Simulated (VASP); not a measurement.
Zr2MoCSeSO2 (an interface model), 8 atoms in the cell. The cell holds layers of an interface, 8 atoms: a = 3.229 Å, b = 3.229 Å, c = 26.000 Å, α = 90.00°, β = 90.00°, γ = 120.00°. 

- Program: VASP 6.6.1
- Task: single point
- Functional: PBEsol
- Dispersion: D4
- Potentials or basis: VASP PAW PBE potentials, release 64 (S, Mo_sv, Se, O, Zr_sv, C)
- Cutoff: 520 eV
- k mesh: 12 × 12 × 1
- Occupations: gaussian, width 0.04 eV
- Spin: no spin polarisation
- Dipole correction: yes
- Further INCAR settings: ALGO = Normal; EDIFF = 1e-06; NBANDS = 43; NELMDL = -8

Potentials or basis: VASP PAW PBE potentials, release 64 (S, Mo_sv, Se, O, Zr_sv, C).

Launch:

```sh
$ cat potpaw_PBE.64/S/POTCAR potpaw_PBE.64/Mo_sv/POTCAR potpaw_PBE.64/Se/POTCAR potpaw_PBE.64/O/POTCAR potpaw_PBE.64/Zr_sv/POTCAR potpaw_PBE.64/C/POTCAR > POTCAR
$ mpirun -np 1 vasp_std > vasp.out
```

Hardware: 1 thread of AMD EPYC 7R43 64-Core Processor (Zen 3), with other jobs on the host.

Q: How long does it take, and how much memory?

A: Wall time 14 min on 1 thread of AMD EPYC 7R43 64-Core Processor (Zen 3), on a shared host, peak memory 0.43 GiB. Counts: scf iterations 57, k points 19.
